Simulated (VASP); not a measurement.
# B (P6/mmm) in VASP: a series of runs

The runs below take B through single point, relaxation of cell and atoms, with PBEsol.

Program: VASP 6.6.1. These are calculated values, not measurements. Logs are shortened: lines on timing, memory, paths and dates and some standing lists are left out, and cuts for length are marked.

### Step 1. The cell of the first run

It takes space group P6/mmm (No. 191, hexagonal). The conventional cell has a = 2.962 Å, b = 2.962 Å, c = 2.914 Å, α = 90.00°, β = 90.00°, γ = 120.00°. Within 3.0 Å of B (site symmetry 6/mmm) lie 20 B at 2.25 to 2.96 Å. B (site symmetry -6m2) has 9 B at 1.71 to 2.25 Å within 2.3 Å.

### Step 2. Single point, PBEsol (volume scaled by 1.12)

INCAR

```
ALGO = Normal
EDIFF = 1E-6
ENCUT = 520
GGA = PS
ISIF = 2
ISMEAR = -1
LASPH = T
LCHARG = F
LREAL = F
LWAVE = F
NBANDS = 12
NELM = 80
PREC = Accurate
SIGMA = 0.1
```

KPOINTS

```
k-points
0
Gamma
  14 14 13
```

POSCAR

```
B
1.0
    2.9620972059      0.0000000000      0.0000000000
   -1.4810486029      2.5652514288      0.0000000000
    0.0000000000      0.0000000000      2.9141524124
B
3
Direct
    0.0000000000      0.0000000000      0.0000000000
    0.3333333333      0.6666666667      0.5000000000
    0.6666666667      0.3333333333      0.5000000000
```

Potentials or basis: VASP PAW PBE potentials, release 64 (B).

On the command line:

```bash
> cat potpaw_PBE.64/B/POTCAR > POTCAR
> mpirun -np 1 vasp_std > vasp.out
```

OUTCAR:

```text
EDIFF = 1E-6
   ENCUT = 520
   GGA = PS
   ISIF = 2
   ISMEAR = -1
   LASPH = T
   LREAL = F
   NELM = 80
   PREC = Accurate

 ion  position               nearest neighbor table
   1  0.000  0.000  0.000-
   2  0.333  0.667  0.500-   3 1.71   3 1.71   3 1.71
   3  0.667  0.333  0.500-   2 1.71   2 1.71   2 1.71

  LATTYP: Found a hexagonal cell.
 ALAT       =     2.9620972059
 C/A-ratio  =     0.9838139027

  Lattice vectors:

 A1 = (   2.9620972059,   0.0000000000,   0.0000000000)
 A2 = (  -1.4810486029,   2.5652514288,   0.0000000000)
 A3 = (   0.0000000000,   0.0000000000,   2.9141524124)

Analysis of symmetry for initial positions (statically):
=====================================================================
 Subroutine PRICEL returns:
 Original cell was already a primitive cell.

 Routine SETGRP: Setting up the symmetry group for a
 hexagonal supercell.

 Subroutine GETGRP returns: Found 24 space group operations
 (whereof 24 operations were pure point group operations)
 out of a pool of 24 trial point group operations.

The static configuration has the point symmetry D_6h.

Analysis of symmetry for dynamics (positions and initial velocities):
=====================================================================
 Subroutine PRICEL returns:
 Original cell was already a primitive cell.

 Routine SETGRP: Setting up the symmetry group for a
 hexagonal supercell.

 Subroutine GETGRP returns: Found 24 space group operations
 (whereof 24 operations were pure point group operations)
 out of a pool of 24 trial point group operations.

The dynamic configuration has the point symmetry D_6h.

 Subroutine INISYM returns: Found 24 space group operations
 (whereof 24 operations are pure point group operations),
 and found     1 'primitive' translations

----------------------------------------------------------------------------------------

                                     Primitive cell

  volume of cell :      22.1433

  direct lattice vectors                    reciprocal lattice vectors
     2.962097206  0.000000000  0.000000000     0.337598644  0.194912668  0.000000000
    -1.481048603  2.565251429  0.000000000     0.000000000  0.389825336  0.000000000
     0.000000000  0.000000000  2.914152412     0.000000000  0.000000000  0.343152951

  length of vectors
     2.962097206  2.962097206  2.914152412     0.389825336  0.389825336  0.343152951

  position of ions in fractional coordinates (direct lattice)
     0.000000000  0.000000000  0.000000000
     0.333333333  0.666666667  0.500000000
     0.666666667  0.333333333  0.500000000

  ion indices of the primitive-cell ions
   primitive index   ion index
                 1           1
                 2           2
                 3           3

----------------------------------------------------------------------------------------

 KPOINTS: k-points

Automatic generation of k-mesh.
 Grid dimensions read from file:
 generate k-points for:   14   14   13

 Generating k-lattice:

  Cartesian coordinates                     Fractional coordinates (reciprocal lattice)
     0.024114189  0.013922333  0.000000000     0.071428571  0.000000000  0.000000000
     0.000000000  0.027844667  0.000000000     0.000000000  0.071428571  0.000000000
     0.000000000  0.000000000  0.026396381     0.000000000  0.000000000  0.076923077

  Length of vectors
     0.027844667  0.027844667  0.026396381

  Shift w.r.t. Gamma in fractional coordinates (k-lattice)
     0.000000000  0.000000000  0.000000000

 Subroutine IBZKPT returns following result:
 ===========================================

 Found    168 irreducible k-points:

 Following reciprocal coordinates:
            Coordinates               Weight
  0.000000  0.000000  0.000000      1.000000
  0.071429  0.000000  0.000000      6.000000
  0.142857 -0.000000  0.000000      6.000000
  0.214286  0.000000  0.000000      6.000000
  0.285714 -0.000000  0.000000      6.000000
  0.357143  0.000000  0.000000      6.000000
[... 16 lines left out ...]
  0.285714  0.285714  0.000000      6.000000
  0.357143  0.285714  0.000000      6.000000
 [... further k-points ...]
   k-points           NKPTS =    168   k-points in BZ     NKDIM =    168   number of bands    NBANDS=     12
   number of dos      NEDOS =    301   number of ions     NIONS =      3
   total plane-waves  NPLWV =  13824
   dimension x,y,z NGX =    24 NGY =   24 NGZ =   24
   dimension x,y,z NGXF=    48 NGYF=   48 NGZF=   48
   ions per type =               3
   NGX,Y,Z   is equivalent  to a cutoff of  13.47, 13.47, 13.69 a.u.
   NGXF,Y,Z  is equivalent  to a cutoff of  26.94, 26.94, 27.38 a.u.
 SYSTEM =  unknown system
   PREC   = accura    normal or accurate (medium, high low for compatibility)
   ISTART =      0    job   : 0-new  1-cont  2-samecut
   ICHARG =      2    charge: 1-file 2-atom 10-const
   ISPIN  =      1    spin polarized calculation?
   LNONCOLLINEAR =      F non collinear calculations
   LSORBIT =      F    spin-orbit coupling
   LASPH  =      T    aspherical Exc in radial PAW
   ENCUT  =  520.0 eV  38.22 Ry    6.18 a.u.   5.51  5.51  5.42*2*pi/ulx,y,z
   NELM   =     80;   NELMIN=  2; NELMDL= -5     # of ELM steps
   EDIFF  = 0.1E-05   stopping-criterion for ELM
   LREAL  =      F    real-space projection
   EDIFFG = 0.1E-04   stopping-criterion for IOM
   NSW    =      0    number of steps for IOM
   IBRION =     -1    ionic relax: 0-MD 1-quasi-New 2-CG
   NFREE  =      0    steps in history (QN), initial steepest desc. (CG)
   ISIF   =      2    stress and relaxation
   ISYM   =      2    0-nonsym 1-usesym 2-fastsym
   POTIM  = 0.5000    time-step for ionic-motion
   TEBEG  =    0.0;   TEEND  =   0.0 temperature during run
   PSTRESS=    0.0 pullay stress
   NELECT =       9.0000    total number of electrons
   NUPDOWN=      -1.0000    fix difference up-down
   EMIN   =  10.00;   EMAX   =-10.00  energy-range for DOS
   EFERMI =   0.00;   METHOD = LEGACY
   ISMEAR =    -1;   SIGMA  =   0.10  broadening in eV -4-tet -1-fermi 0-gaus
   EFERMI_NEDOS =   21; number of points for ismear=-14 and -15
   IALGO  =     38    algorithm
   IMIX   =      4    mixing-type and parameters
     AMIX     =   0.40;   BMIX     =  1.00
     AMIX_MAG =   1.60;   BMIX_MAG =  1.00
  volume/ion in A,a.u.               =       7.38        49.81
  Fermi-wavevector in a.u.,A,eV,Ry     =   1.212668  2.291610 20.008226  1.470563
  Thomas-Fermi vector in A             =   2.348144
   LORBIT       =      0    0 simple, 1 ext, 2 COOP (PROOUT), +10 PAW based schemes
   GGA     = PS    functional components
   LHFCALC =     F    Hartree Fock is set to
   AEXX    =    0.0000 exact exchange contribution
   IVDW    =     0    specifies the selected vdW correction
   LEPSILON=     F    determine dielectric tensor
   LRPA    =     F    only Hartree local field effects (RPA)
 non-spin polarized calculation
  energy-cutoff  :      520.00
  volume of cell :       22.14
 maximum number of plane-waves:       617
 NGX is ok and might be reduce to    24
   NGX = 11   NGY = 11   NGZ = 11

 number of electron       9.0000000 magnetization

 Free energy of the ion-electron system (eV)
  ---------------------------------------------------
  ext. energy  EPLUGINS =         0.00000000
  ---------------------------------------------------
  free energy    TOTEN  =       -18.00627551 eV

  energy without entropy =      -17.99014433  energy(sigma->0) =      -17.99820992

 E-fermi :   7.0881     XC(G=0): -11.9779

 val. band max:        7.0827633586   @ k =   0.2143   0.1429   0.4615
 cond. band min:       7.0881420194   @ k =   0.4286   0.0000   0.0000
 fundamental gap:      0.0053786608
 Fermi energy:         7.0881174421

 k-point     1 :       0.0000    0.0000    0.0000
  band No.  band energies     occupation
      1      -8.8548      2.00000
      2       3.2812      2.00000
      3       6.1266      1.99987
      4       6.1266      1.99987
      5       7.9762      0.00028
      6       7.9762      0.00028
      7       8.7361      0.00000
      8      15.5323      0.00000
      9      16.0237      0.00000
     10      17.1069      0.00000
     11      18.3802      0.00000
     12      19.8618      0.00000

 k-point     2 :       0.0714    0.0000    0.0000
  band No.  band energies     occupation
      1      -8.7617      2.00000
      2       3.3890      2.00000
      3       5.2645      2.00000
      4       5.5076      2.00000
      5       8.2630      0.00002
      6       8.7144      0.00000
      7       8.8853      0.00000
      8      15.7051      0.00000
      9      16.4133      0.00000
     10      16.8665      0.00000
     11      18.0910      0.00000
     12      19.7907      0.00000

 k-point     3 :       0.1429   -0.0000    0.0000
  band No.  band energies     occupation
      1      -8.4825      2.00000
      2       3.6538      2.00000
      3       3.7118      2.00000
      4       4.5471      2.00000
      5       8.4002      0.00000
      6       9.2538      0.00000
      7      10.0041      0.00000
      8      16.0066      0.00000
      9      16.1389      0.00000
     10      17.2933      0.00000
     11      17.3675      0.00000
     12      19.6794      0.00000
[... 286 lines left out ...]
 k-point    23 :       0.2857    0.2857    0.0000
  band No.  band energies     occupation
      1      -4.4508      2.00000
      2      -2.0387      2.00000
      3      -1.9105      2.00000
      4       8.3031      0.00001
      5      10.3396      0.00000
      6      10.8697      0.00000
      7      11.3636      0.00000
      8      12.0505      0.00000
      9      12.7207      0.00000
     10      15.8128      0.00000
     11      17.4795      0.00000
     12      22.5411      0.00000

 k-point    24 :       0.3571    0.2857    0.0000
  band No.  band energies     occupation
      1      -3.3993      2.00000
      2      -3.1792      2.00000
      3      -2.0597      2.00000
      4       9.3470      0.00000
      5       9.8779      0.00000
      6      10.4783      0.00000
      7      11.0709      0.00000
      8      12.1995      0.00000
      9      12.5852      0.00000
     10      16.1715      0.00000
     11      17.7989      0.00000
     12      21.4078      0.00000

 [... further k-points ...]
[... 5 lines left out ...]
  --------------------------------------------------------------------------------------
  -------------------------------------------------------------------------------------
  Total       -3.5002274     -3.5002274     -1.9155851     -0.0000000     -0.0000000     -0.0000000
  in kB     -253.2592632   -253.2592632   -138.6023292     -0.0000000     -0.0000000     -0.0000000
  external PRESSURE =    -215.0402852 kB  Pullay stress =       0.0000000 kB

 VOLUME and BASIS-vectors are now :
 -----------------------------------------------------------------------------
  energy-cutoff  :      520.00
  volume of cell :       22.14
      direct lattice vectors                 reciprocal lattice vectors
     2.962097206  0.000000000  0.000000000     0.337598644  0.194912668  0.000000000
    -1.481048603  2.565251429  0.000000000     0.000000000  0.389825336  0.000000000
     0.000000000  0.000000000  2.914152412     0.000000000  0.000000000  0.343152951

 POSITION                                       TOTAL-FORCE (eV/Angst)
 -----------------------------------------------------------------------------------
      0.00000      0.00000      0.00000        -0.000000      0.000000      0.000000
     -0.00000      1.71017      1.45708         0.000000      0.000000     -0.000000
      1.48105      0.85508      1.45708        -0.000000      0.000000      0.000000
 -----------------------------------------------------------------------------------
    total drift:                                0.000000     -0.000000      0.000000

  FREE ENERGIE OF THE ION-ELECTRON SYSTEM (eV)
  ---------------------------------------------------
  free  energy   TOTEN  =       -18.0062755131 eV

  energy  without entropy=      -17.9901443264  energy(sigma->0) =      -17.99820992
```

Wall time 17 s (1 thread of AMD EPYC 9R45 (Zen 5), shared host); peak memory 0.12 GiB.

What came out:

| Quantity | Value |
| --- | --- |
| Free energy | -18.0063 eV |
| Pressure | -21.5 GPa |

Caveat: the cell differs from its parent crystal (volume scaled by 1.12); the PAW data sets were made with another functional, which shifts forces and pressure a little.

### Step 3. Relaxation of cell and atoms, PBEsol

This run uses another cell than the first one, of 6.55 Å³/atom, 0.888 times its volume.

INCAR

```
  ALGO = Normal
  EDIFF = 1E-6
  EDIFFG = -0.01
  ENCUT = 600
  GGA = PS
  IBRION = 2
  ISIF = 3
  ISMEAR = -1
  LASPH = True
  LCHARG = False
  LREAL = False
  LWAVE = False
  NELM = 80
  NSW = 80
  PREC = Accurate
  SIGMA = 0.1
```

KPOINTS

```
k-points
0
Gamma
  11 11 15
```

POSCAR

```
B
1.0
    3.3333482670      0.0000000000      0.0000000000
   -1.6666741335      2.8867642789      0.0000000000
    0.0000000000      0.0000000000      2.0433424877
B
3
Direct
    0.0000000000      0.0000000000      0.0000000000
    0.3333333333      0.6666666667      0.5000000000
    0.6666666667      0.3333333333      0.5000000000
```

Potentials or basis: VASP PAW PBE potentials, release 64 (B).

On the command line:

```bash
> cat potpaw_PBE.64/B/POTCAR > POTCAR
> mpirun -np 1 vasp_std > vasp.out
```

Wall time 2.1 min (1 thread of AMD EPYC 9R45 (Zen 5), shared host); peak memory 0.11 GiB.

The run converged. Its results:

```yaml
Free_energy: -18.1810 eV
Relaxed_volume: 6.60 Å³/atom
Relaxed_cell: a = 2.854 Å, b = 2.854 Å, c = 2.806 Å, α = 90.00°, β = 90.00°, γ = 120.00°
Space_group_after_relaxing_to_0.05_Å: P6/mmm (No. 191)
Energy_gained_by_relaxing: 584.0 meV/atom
Ionic_steps: 34
Pressure_after_relaxing: -0.1 GPa
```

Stress tensor (GPa, compression positive):
```
-0.04  0.00  0.00
 0.00 -0.04  0.00
 0.00  0.00 -0.15
```

Step by step:
```tsv
step	energy change (eV)	largest force (eV/Å)	pressure (GPa)	volume (Å³)
1	0.0000	0.0000	-15.65	19.66
2	-0.0717	0.0000	4.92	17.90
3	-0.0765	0.0000	0.27	18.23
4	-0.0765	0.0000	-0.11	18.25
5	-0.0777	0.0000	-0.10	18.26
6	-0.0793	0.0000	0.14	18.28
7	-0.0797	0.0000	0.35	18.28
8	-0.0810	0.0000	0.90	18.30
9	-0.0927	0.0000	2.21	18.31
10	-0.1825	0.0000	5.00	18.32
11	-0.4946	0.0000	10.52	18.24
12	-1.5373	0.0000	27.91	17.72
13	4.2851	0.0000	177.50	15.48
14	-1.5295	0.0000	35.16	17.55
15	-1.5453	0.0000	33.25	17.59
16	-1.5454	0.0000	33.26	17.59
17	-1.5456	0.0000	33.30	17.59
18	-1.5458	0.0000	33.38	17.60
19	-1.5456	0.0000	33.54	17.61
20	-1.5458	0.0000	33.43	17.60
21	-1.5460	0.0000	33.41	17.60
22	-1.5467	0.0000	33.34	17.61
23	-1.5481	0.0000	33.22	17.61
24	-1.5509	0.0000	32.94	17.63
25	-1.5564	0.0000	32.41	17.65
26	-1.5671	0.0000	31.37	17.71
27	-1.5876	0.0000	29.30	17.82
28	-1.6247	0.0000	25.31	18.04
29	-1.6839	0.0000	17.85	18.48
30	-1.7463	0.0000	4.79	19.40
31	-1.7519	0.0000	0.30	19.76
32	-1.7519	0.0000	-0.22	19.81
33	-1.7520	0.0000	-0.19	19.81
34	-1.7520	0.0000	-0.08	19.79
```

Final structure:
```cif
data_structure
_symmetry_space_group_name_H-M 'P 1'
_symmetry_Int_Tables_number 1
_cell_length_a 2.8539
_cell_length_b 2.8539
_cell_length_c 2.8064
_cell_angle_alpha 90.000
_cell_angle_beta 90.000
_cell_angle_gamma 120.000
_cell_volume 19.79
loop_
_atom_site_label
_atom_site_type_symbol
_atom_site_fract_x
_atom_site_fract_y
_atom_site_fract_z
_atom_site_occupancy
B1 B 0.00000 0.00000 0.00000 1
B2 B 0.33333 0.66667 0.50000 1
B3 B 0.66667 0.33333 0.50000 1
```

Levels at points of the mesh, in eV from the Fermi level:
```
           k point  band 1  band 2  band 3  band 4  band 5  band 6  band 7  band 8
(0.00, 0.00, 0.00)  -17.13   -4.31   -1.14   -1.14    0.78    0.78    2.34    9.44
```

Caveat: the PAW data sets were made with another functional, which shifts forces and pressure a little.
